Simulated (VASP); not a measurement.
Write the native input for VASP 6.6.1 that does the following.

```yaml
Task: relaxation of cell and atoms
Functional: PBE
Potentials_or_basis: VASP PAW PBE potentials, release 64 (In_d, Sb, As)
Cutoff: 600 eV
k_mesh: 6 × 1 × 6
Occupations: gaussian, width 0.1 eV
Spin: no spin polarisation
Dipole_correction: no
Further_INCAR_settings: ALGO = Normal; EDIFF = 1e-06; IBRION = 2; EDIFFG = -0.04; NSW = 90; ISIF = 3
```

The structure of In3Sb2As lies in POSCAR:

```
In3Sb2As
1.0
    2.9805661500      0.0000000000      0.0000000000
    0.0000000000     17.2094771100      0.0000000000
    0.0000000000      0.0000000000      3.1306666800
In Sb As
3 2 1
Direct
    0.0000000000      0.0000000000      0.0000000000
    0.0000000000      0.3333333300      0.0000000000
    0.0000000000      0.6666666700      0.0000000000
    0.0000000000      0.1666666700      0.7500000000
    0.0000000000      0.8333333300      0.7500000000
    0.0000000000      0.5000000000      0.7500000000
```

One way to write it, as run:

INCAR

```
ALGO     = Normal         # electronic algorithm
EDIFF    = 1E-6           # SCF threshold, eV
EDIFFG   = -0.04          # ionic threshold
ENCUT    = 600            # plane-wave cutoff, eV
GGA      = PE             # functional
IBRION   = 2              # ionic algorithm
ISIF     = 3              # what is computed and relaxed
ISMEAR   = 0              # smearing method
LASPH    = True           # aspherical terms in the spheres
LCHARG   = False          # write CHGCAR
LREAL    = False          # projectors in reciprocal space
LWAVE    = False          # write WAVECAR
NELM     = 80             # most SCF steps
NSW      = 90             # ionic steps
PREC     = Accurate       # precision mode
SIGMA    = 0.1            # smearing width, eV
```

KPOINTS

```
k-points
0
Gamma
  6 1 6
```

Potentials or basis: VASP PAW PBE potentials, release 64 (In_d, Sb, As).

Launch:

```bash
$ cat potpaw_PBE.64/In_d/POTCAR potpaw_PBE.64/Sb/POTCAR potpaw_PBE.64/As/POTCAR > POTCAR
$ mpirun -np 1 vasp_std > vasp.out
```

It gave:

```yaml
Relaxed_volume: 27.65 Å³/atom
Relaxed_cell: a = 3.003 Å, b = 18.105 Å, c = 3.052 Å, α = 90.00°, β = 90.00°, γ = 90.00°
Space_group_after_relaxing_to_0.1_Å: Pmm2 (No. 25)
Energy_gained_by_relaxing: 42.8 meV/atom
Ionic_steps: 16
Pressure_after_relaxing: 0.1 GPa
Largest_force_after_relaxing: 0.027 eV/Å
Band_gap_on_the_k_mesh: zero (bands 27 and 28 overlap by 4.66 eV)
```

Caveat: the k points lie up to 0.35 Å⁻¹ apart in the final cell, too coarse for converged energies and pressures of a metal; spin-orbit coupling is left out, which moves the levels of the heavy elements.

Run time: 11 min on 1 thread of Intel(R) Xeon(R) 6975P-C (Granite Rapids) (shared host), peak memory 0.37 GiB.
